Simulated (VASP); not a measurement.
Set up this calculation in VASP 6.6.1, as the native input.

```
Task                   : single point
Functional             : PBEsol
Dispersion             : D3(BJ)
Potentials or basis    : VASP PAW PBE potentials, release 64 (Mo_sv, S)
Cutoff                 : 520 eV
k mesh                 : 14 × 14 × 3
Occupations            : gaussian, width 0.15 eV
Spin                   : no spin polarisation
Dipole correction      : no
Further INCAR settings : ALGO = Normal; EDIFF = 1e-06; NBANDS = 49
```

The structure of MoS2 lies in POSCAR:

```
MoS2
1.0
   -1.5399048628     -2.6671934611      0.0000000000
    1.5399048628     -2.6671934611      0.0000000000
    0.0000000000     -3.1117257047     17.3911508613
Mo S
3 6
Direct
    0.2361305556      0.2361305556      0.1666333333
    0.3750194444      0.3750194444      0.4999666667
    0.5139083333      0.5139083333      0.8333000000
    0.6543588019      0.6543588019      0.5925277682
   -0.2067523092     -0.2067523092      0.9258611015
    0.5154699130      0.5154699130      0.2591944349
    0.9567911981      0.9567911981      0.0740722318
    0.0956800870      0.0956800870      0.4074055651
    0.2345689759      0.2345689759      0.7407388985
```

One way to write it, as run:

INCAR

```
PREC = Accurate
ENCUT = 520
EDIFF = 1E-6
ISMEAR = 0
SIGMA = 0.15
LREAL = F
LASPH = T
NELM = 80
ALGO = Normal
ISIF = 2
LWAVE = F
LCHARG = T
GGA = PS
IVDW = 12
LELF = T
LVHAR = T
NBANDS = 49
```

KPOINTS

```
Automatic mesh
0
Gamma
  14 14 3
```

Potentials or basis: VASP PAW PBE potentials, release 64 (Mo_sv, S).

The run is started by

```sh
$ cat potpaw_PBE.64/Mo_sv/POTCAR potpaw_PBE.64/S/POTCAR > POTCAR
$ mpirun -np 1 vasp_std > vasp.out
```

Results of the run:

| Item | Value |
| --- | --- |
| Pressure | 0.5 GPa |
| Largest force | 0.334 eV/Å |
| Band gap on the k mesh | zero (bands 39 and 40 overlap by 0.61 eV) |
| Dispersion energy per atom | -0.415 eV |

Caveat: the PAW data sets were made with another functional, which shifts forces and pressure a little.

It took 12 min on 1 thread of AMD EPYC 9R45 96-Core Processor (Zen 5) (shared host), peak memory 0.83 GiB.
